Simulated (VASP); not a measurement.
# Be3ZnSe in VASP: further runs

The runs below take Be3ZnSe through relaxation of cell and atoms, single point, with PBE.

Program: VASP 6.6.1. These are calculated values, not measurements. Logs are shortened: lines on timing, memory, paths and dates and some standing lists are left out, and cuts for length are marked.

### Step 1. The cell of the first run

Symmetry: Pm-3m, No. 221, cubic system. Conventional cell: a = 3.816 Å, b = 3.816 Å, c = 3.816 Å, α = 90.00°, β = 90.00°, γ = 90.00°. Be (site symmetry 4/mmm) has 2 Zn at 1.91 Å within 2.5 Å. Within 2.5 Å of Zn (site symmetry m-3m) lie 6 Be at 1.91 Å. Se (site symmetry m-3m) has 12 Be at 2.70 Å and 8 Zn at 3.30 Å within 3.6 Å.

The cell was generated, and may not be a known phase.

### Step 2. Relaxation of cell and atoms, PBE

INCAR

```
PREC     = Accurate       # precision mode
ENCUT    = 600            # plane-wave cutoff, eV
EDIFF    = 1E-7           # SCF threshold, eV
ISMEAR   = 0              # smearing method
SIGMA    = 0.2            # smearing width, eV
LREAL    = False          # projectors in reciprocal space
LASPH    = True           # aspherical terms in the spheres
NELM     = 120            # most SCF steps
ALGO     = Normal         # electronic algorithm
ISIF     = 3              # what is computed and relaxed
LWAVE    = False          # write WAVECAR
LCHARG   = False          # write CHGCAR
GGA      = PE             # functional
IBRION   = 2              # ionic algorithm
NSW      = 36             # ionic steps
EDIFFG   = -0.08          # ionic threshold
GGA_COMPAT= False        
NELMIN   = 4
```

KPOINTS

```
regular mesh
0
Gamma
  4 4 4
```

POSCAR

```
Be3ZnSe
1.0
    3.8162693900      0.0000000000      0.0000000000
    0.0000000000      3.8162693900      0.0000000000
    0.0000000000      0.0000000000      3.8162693900
Be Zn Se
3 1 1
Direct
    0.0000000000      0.5000000000      0.5000000000
    0.5000000000      0.0000000000      0.5000000000
    0.5000000000      0.5000000000      0.0000000000
    0.5000000000      0.5000000000      0.5000000000
    0.0000000000      0.0000000000      0.0000000000
```

Potentials or basis: VASP PAW PBE potentials, release 64 (Be, Zn, Se).

Started as:

```console
$ cat potpaw_PBE.64/Be/POTCAR potpaw_PBE.64/Zn/POTCAR potpaw_PBE.64/Se/POTCAR > POTCAR
$ mpirun -np 1 vasp_std > vasp.out
```

OUTCAR:

```text
PREC = Accurate
   ENCUT = 600
   EDIFF = 1E-7
   ISMEAR = 0
   LREAL = False
   LASPH = True
   NELM = 120
   ISIF = 3
   GGA = PE
   IBRION = 2
   NSW = 36
   EDIFFG = -0.08
   NELMIN = 4

 ion  position               nearest neighbor table
   1  0.000  0.500  0.500-   4 1.91   4 1.91
   2  0.500  0.000  0.500-   4 1.91   4 1.91
   3  0.500  0.500  0.000-   4 1.91   4 1.91
   4  0.500  0.500  0.500-   1 1.91   2 1.91   3 1.91   3 1.91   2 1.91   1 1.91
   5  0.000  0.000  0.000-

  LATTYP: Found a simple cubic cell.
 ALAT       =     3.8162693900

  Lattice vectors:

 A1 = (   3.8162693900,   0.0000000000,   0.0000000000)
 A2 = (   0.0000000000,   3.8162693900,   0.0000000000)
 A3 = (   0.0000000000,   0.0000000000,   3.8162693900)

Analysis of symmetry for initial positions (statically):
=====================================================================
 Subroutine PRICEL returns:
 Original cell was already a primitive cell.

 Routine SETGRP: Setting up the symmetry group for a
 simple cubic supercell.

 Subroutine GETGRP returns: Found 48 space group operations
 (whereof 48 operations were pure point group operations)
 out of a pool of 48 trial point group operations.

The static configuration has the point symmetry O_h .

Analysis of symmetry for dynamics (positions and initial velocities):
=====================================================================
 Subroutine PRICEL returns:
 Original cell was already a primitive cell.

 Routine SETGRP: Setting up the symmetry group for a
 simple cubic supercell.

 Subroutine GETGRP returns: Found 48 space group operations
 (whereof 48 operations were pure point group operations)
 out of a pool of 48 trial point group operations.

The dynamic configuration has the point symmetry O_h .

 Subroutine INISYM returns: Found 48 space group operations
 (whereof 48 operations are pure point group operations),
 and found     1 'primitive' translations

----------------------------------------------------------------------------------------

                                     Primitive cell

  volume of cell :      55.5798

  direct lattice vectors                    reciprocal lattice vectors
     3.816269390  0.000000000  0.000000000     0.262036009  0.000000000  0.000000000
     0.000000000  3.816269390  0.000000000     0.000000000  0.262036009  0.000000000
     0.000000000  0.000000000  3.816269390     0.000000000  0.000000000  0.262036009

  length of vectors
     3.816269390  3.816269390  3.816269390     0.262036009  0.262036009  0.262036009

  position of ions in fractional coordinates (direct lattice)
     0.000000000  0.500000000  0.500000000
     0.500000000  0.000000000  0.500000000
     0.500000000  0.500000000  0.000000000
     0.500000000  0.500000000  0.500000000
     0.000000000  0.000000000  0.000000000

  ion indices of the primitive-cell ions
   primitive index   ion index
                 1           1
                 2           2
                 3           3
                 4           4
                 5           5

----------------------------------------------------------------------------------------

 KPOINTS: regular mesh

Automatic generation of k-mesh.
 Grid dimensions read from file:
 generate k-points for:    4    4    4

 Generating k-lattice:

  Cartesian coordinates                     Fractional coordinates (reciprocal lattice)
     0.065509002  0.000000000  0.000000000     0.250000000  0.000000000  0.000000000
     0.000000000  0.065509002  0.000000000     0.000000000  0.250000000  0.000000000
     0.000000000  0.000000000  0.065509002     0.000000000  0.000000000  0.250000000

  Length of vectors
     0.065509002  0.065509002  0.065509002

  Shift w.r.t. Gamma in fractional coordinates (k-lattice)
     0.000000000  0.000000000  0.000000000

 Subroutine IBZKPT returns following result:
 ===========================================

 Found     10 irreducible k-points:

 Following reciprocal coordinates:
            Coordinates               Weight
  0.000000  0.000000  0.000000      1.000000
  0.250000  0.000000  0.000000      6.000000
  0.500000  0.000000  0.000000      3.000000
  0.250000  0.250000  0.000000     12.000000
  0.500000  0.250000  0.000000     12.000000
  0.500000  0.500000  0.000000      3.000000
  0.250000  0.250000  0.250000      8.000000
  0.500000  0.250000  0.250000     12.000000
  0.500000  0.500000  0.250000      6.000000
  0.500000  0.500000  0.500000      1.000000
   k-points           NKPTS =     10   k-points in BZ     NKDIM =     10   number of bands    NBANDS=     16
   number of dos      NEDOS =    301   number of ions     NIONS =      5
   total plane-waves  NPLWV =  27000
   dimension x,y,z NGX =    30 NGY =   30 NGZ =   30
   dimension x,y,z NGXF=    60 NGYF=   60 NGZF=   60
   ions per type =               3   1   1
   NGX,Y,Z   is equivalent  to a cutoff of  13.07, 13.07, 13.07 a.u.
   NGXF,Y,Z  is equivalent  to a cutoff of  26.14, 26.14, 26.14 a.u.
 SYSTEM =  unknown system
   PREC   = accura    normal or accurate (medium, high low for compatibility)
   ISTART =      0    job   : 0-new  1-cont  2-samecut
   ICHARG =      2    charge: 1-file 2-atom 10-const
   ISPIN  =      1    spin polarized calculation?
   LNONCOLLINEAR =      F non collinear calculations
   LSORBIT =      F    spin-orbit coupling
   LASPH  =      T    aspherical Exc in radial PAW
   ENCUT  =  600.0 eV  44.10 Ry    6.64 a.u.   7.62  7.62  7.62*2*pi/ulx,y,z
   NELM   =    120;   NELMIN=  4; NELMDL= -5     # of ELM steps
   EDIFF  = 0.1E-06   stopping-criterion for ELM
   LREAL  =      F    real-space projection
   EDIFFG = -.8E-01   stopping-criterion for IOM
   NSW    =     36    number of steps for IOM
   IBRION =      2    ionic relax: 0-MD 1-quasi-New 2-CG
   NFREE  =      1    steps in history (QN), initial steepest desc. (CG)
   ISIF   =      3    stress and relaxation
   ISYM   =      2    0-nonsym 1-usesym 2-fastsym
   POTIM  = 0.5000    time-step for ionic-motion
   TEBEG  =    0.0;   TEEND  =   0.0 temperature during run
   PSTRESS=    0.0 pullay stress
   NELECT =      24.0000    total number of electrons
   NUPDOWN=      -1.0000    fix difference up-down
   EMIN   =  10.00;   EMAX   =-10.00  energy-range for DOS
   EFERMI =   0.00;   METHOD = LEGACY
   ISMEAR =     0;   SIGMA  =   0.20  broadening in eV -4-tet -1-fermi 0-gaus
   EFERMI_NEDOS =   21; number of points for ismear=-14 and -15
   IALGO  =     38    algorithm
   IMIX   =      4    mixing-type and parameters
     AMIX     =   0.40;   BMIX     =  1.00
     AMIX_MAG =   1.60;   BMIX_MAG =  1.00
  volume/ion in A,a.u.               =      11.12        75.01
  Fermi-wavevector in a.u.,A,eV,Ry     =   1.237389  2.338326 20.832306  1.531131
  Thomas-Fermi vector in A             =   2.371958
   LORBIT       =      0    0 simple, 1 ext, 2 COOP (PROOUT), +10 PAW based schemes
   GGA     = PE    functional components
   LHFCALC =     F    Hartree Fock is set to
   AEXX    =    0.0000 exact exchange contribution
   IVDW    =     0    specifies the selected vdW correction
   LEPSILON=     F    determine dielectric tensor
   LRPA    =     F    only Hartree local field effects (RPA)
 conjugate gradient relaxation of ions
 non-spin polarized calculation
 Gauss-broadening in eV      SIGMA  =   0.20
  energy-cutoff  :      600.00
  volume of cell :       55.58
 maximum number of plane-waves:      1871
   NGX = 15   NGY = 15   NGZ = 15

--------------------------------------- Ionic step        1  -------------------------------------------

 number of electron      24.0000001 magnetization

 Free energy of the ion-electron system (eV)
  ---------------------------------------------------
  ext. energy  EPLUGINS =         0.00000000
  ---------------------------------------------------
  free energy    TOTEN  =        -9.82384660 eV

  energy without entropy =       -9.76968351  energy(sigma->0) =       -9.79676506

 E-fermi :   6.4308     XC(G=0): -11.0546

 val. band max:        6.3816874933   @ k =   0.2500   0.0000   0.0000
 cond. band min:       6.4533719490   @ k =   0.5000   0.2500   0.2500
 fundamental gap:      0.0716844556
 Fermi energy:         6.4308169698

 k-point     1 :       0.0000    0.0000    0.0000
  band No.  band energies     occupation
      1      -8.7944      2.00000
      2      -3.1263      2.00000
      3      -3.1263      2.00000
      4      -2.6817      2.00000
      5      -2.6817      2.00000
      6      -2.6817      2.00000
[... 8 lines left out ...]
     15       7.5958      0.00000
     16      11.7277      0.00000
[... 230 lines left out ...]
 POSITION                                       TOTAL-FORCE (eV/Angst)
 -----------------------------------------------------------------------------------
      0.00000      2.14489      2.14489        -0.000000      0.000000      0.000000
      2.14489     -0.00000      2.14489        -0.000000      0.000000      0.000000
      2.14489      2.14489      0.00000        -0.000000      0.000000      0.000000
      2.14489      2.14489      2.14489         0.000000     -0.000000      0.000000
      0.00000      0.00000      0.00000        -0.000000      0.000000      0.000000
 -----------------------------------------------------------------------------------
    total drift:                                0.000000      0.000000      0.000000

  FREE ENERGIE OF THE ION-ELECTRON SYSTEM (eV)
  ---------------------------------------------------
  free  energy   TOTEN  =       -11.6438779401 eV

  energy  without entropy=      -11.5793556436  energy(sigma->0) =      -11.61161679

--------------------------------------- Ionic step        3  -------------------------------------------

 number of electron      24.0000011 magnetization

 Free energy of the ion-electron system (eV)
  ---------------------------------------------------
  ext. energy  EPLUGINS =         0.00000000
  ---------------------------------------------------
  free energy    TOTEN  =       -11.66351081 eV

  energy without entropy =      -11.59645511  energy(sigma->0) =      -11.62998296

 E-fermi :   3.5403     XC(G=0):  -9.7929

 val. band max:        3.5008202126   @ k =   0.5000   0.5000   0.0000
 cond. band min:       3.6511458094   @ k =   0.2500   0.0000   0.0000
 fundamental gap:      0.1503255968
 Fermi energy:         3.5403057846

 k-point     1 :       0.0000    0.0000    0.0000
  band No.  band energies     occupation
      1      -9.7542      2.00000
      2      -4.7194      2.00000
      3      -4.7194      2.00000
      4      -4.3832      2.00000
      5      -4.3832      2.00000
      6      -4.3832      2.00000
[... 8 lines left out ...]
     15       4.6873      0.00000
     16       8.4748      0.00000
[... 191 lines left out ...]
 POSITION                                       TOTAL-FORCE (eV/Angst)
 -----------------------------------------------------------------------------------
      0.00000      2.11540      2.11540        -0.000000      0.000000      0.000000
      2.11540     -0.00000      2.11540        -0.000000      0.000000      0.000000
      2.11540      2.11540      0.00000        -0.000000      0.000000      0.000000
      2.11540      2.11540      2.11540         0.000000     -0.000000      0.000000
      0.00000      0.00000      0.00000        -0.000000      0.000000      0.000000
 -----------------------------------------------------------------------------------
    total drift:                                0.000000      0.000000      0.000000

  FREE ENERGIE OF THE ION-ELECTRON SYSTEM (eV)
  ---------------------------------------------------
  free  energy   TOTEN  =       -11.6635108143 eV

  energy  without entropy=      -11.5964551091  energy(sigma->0) =      -11.62998296

 reached required accuracy - stopping structural energy minimisation
```

Run time: 34 s. Hardware: 1 thread of Intel Xeon 8481C, shared host; peak memory 0.17 GiB.

Results:

- Free energy: -11.6635 eV
- Relaxed volume: 15.15 Å³/atom
- Relaxed cell: a = 4.231 Å, b = 4.231 Å, c = 4.231 Å, α = 90.00°, β = 90.00°, γ = 90.00°
- Space group after relaxing (to 0.1 Å): Pm-3m (No. 221)
- Energy gained by relaxing: 367.9 meV/atom
- Ionic steps: 3
- Pressure after relaxing: 0.3 GPa
- Band gap on the k mesh: zero (bands 12 and 13 overlap by 3.62 eV)

The path:
| step | energy change (eV) | largest force (eV/Å) | pressure (GPa) | volume (Å³) |
| --- | --- | --- | --- | --- |
| 1 | 0.0000 | 0.0000 | 37.07 | 55.58 |
| 2 | -1.8200 | 0.0000 | -2.20 | 78.94 |
| 3 | -1.8397 | 0.0000 | 0.32 | 75.73 |

Final structure:
```xyz
5
Lattice="4.2308 0.0000 0.0000 0.0000 4.2308 0.0000 0.0000 0.0000 4.2308" Properties=species:S:1:pos:R:3 pbc="T T T"
Be    0.0000    2.1154    2.1154
Be    2.1154    0.0000    2.1154
Be    2.1154    2.1154    0.0000
Zn    2.1154    2.1154    2.1154
Se    0.0000    0.0000    0.0000
```

Caveat: the k points lie up to 0.37 Å⁻¹ apart in the final cell, too coarse for converged energies and pressures of a metal; the volume moved by over 15 % at a fixed basis, so the end points are rough.

### Step 3. Single point, PBE

This run uses another cell than the first one, of 15.19 Å³/atom.

INCAR

```
PREC     = Accurate       # precision mode
ENCUT    = 600            # plane-wave cutoff, eV
EDIFF    = 1E-6           # SCF threshold, eV
ISMEAR   = 0              # smearing method
SIGMA    = 0.2            # smearing width, eV
LREAL    = F              # projectors in reciprocal space
LASPH    = T              # aspherical terms in the spheres
NELM     = 120            # most SCF steps
ALGO     = Normal         # electronic algorithm
ISIF     = 2              # what is computed and relaxed
LWAVE    = F              # write WAVECAR
LCHARG   = F              # write CHGCAR
GGA      = PE             # functional
NBANDS   = 20             # bands
GGA_COMPAT= F
```

KPOINTS is that of step 2.

Changes to POSCAR since step 2:

```diff
@@ -2,5 +2,5 @@
 1.0
-    3.8162693900      0.0000000000      0.0000000000
-    0.0000000000      3.8162693900      0.0000000000
-    0.0000000000      0.0000000000      3.8162693900
+    4.2363351633      0.0000000000      0.0000000000
+    0.0000000000      4.2363351633      0.0000000000
+    0.0000000000      0.0000000000      4.2321234700
 Be Zn Se
```

Potentials or basis: VASP PAW PBE potentials, release 64 (Be, Zn, Se).

Started as:

```console
$ cat potpaw_PBE.64/Be/POTCAR potpaw_PBE.64/Zn/POTCAR potpaw_PBE.64/Se/POTCAR > POTCAR
$ mpirun -np 1 vasp_std > vasp.out
```

It took 26 s on 1 thread of Intel Xeon (Emerald Rapids), shared host; peak memory 0.22 GiB.

It converged, with:

| Property | Result |
| --- | --- |
| Free energy | -11.6651 eV |
| Pressure | 0.0 GPa |
| Band gap on the k mesh | zero (bands 12 and 13 overlap by 3.61 eV) |

Stress tensor (GPa, compression positive):
```
0.00 0.00 0.00
0.00 0.00 0.00
0.00 0.00 0.13
```

Levels at points of the mesh, in eV from the Fermi level:
| k point | band 10 | band 11 | band 12 | band 13 | band 14 | band 15 |
| --- | --- | --- | --- | --- | --- | --- |
| (0.00, 0.00, 0.00) | -3.56 | 0.83 | 0.83 | 0.83 | 1.14 | 1.15 |
| (0.50, 0.00, 0.00) | -2.23 | -1.57 | -1.11 | -1.10 | 2.04 | 2.80 |
| (0.50, 0.50, 0.00) | -1.71 | -0.04 | 0.55 | 0.93 | 0.93 | 2.62 |
| (0.00, 0.00, 0.50) | -2.23 | -1.58 | -1.11 | -1.11 | 2.03 | 2.79 |
| (0.50, 0.00, 0.50) | -1.71 | -0.04 | 0.54 | 0.92 | 0.92 | 2.61 |
| (0.50, 0.50, 0.50) | -4.10 | -2.78 | -2.78 | -2.78 | 5.04 | 5.04 |

Caveat: the k points lie up to 0.37 Å⁻¹ apart, too coarse for converged energies and pressures of a metal.

The gap in the log of VASP goes by the Fermi energy; the results here count the filled bands.